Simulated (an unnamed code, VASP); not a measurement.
## K in VASP and in the unnamed code

```
CELL_PARAMETERS angstrom
0.00000 5.07848 5.07848
5.07848 0.00000 5.07848
5.07848 5.07848 0.00000
ATOMIC_POSITIONS crystal
K 0.12500 0.12500 0.12500
K 0.87500 0.87500 0.87500
```

Alike in both runs: functional BLYP; k mesh 6 × 6 × 6; occupations fermi-dirac, width 0.1 eV; no spin polarisation.

The unnamed code relaxed the structure, and its values are those at the end. VASP's run is a single point on that final structure, the one shown.

|  | VASP | unnamed code |
| --- | --- | --- |
| version | VASP 6.6.1 | unnamed code |
| potentials or method | VASP PAW PBE potentials, release 64 (K_sv) | plane waves (420 eV) with PAW, scalar-relativistic |
| plane-wave cutoff (eV) | 520 | 420 |
| valence electrons in the cell | 18 | 18 |

|  | VASP | unnamed code | unnamed code less VASP |
| --- | --- | --- | --- |
| pressure (GPa) | 0.0 | 0.0 | +0.01 |

VASP's potentials were made for PBE, not for BLYP. With one functional, cell and mesh, what is left measures potentials, basis and numerics.
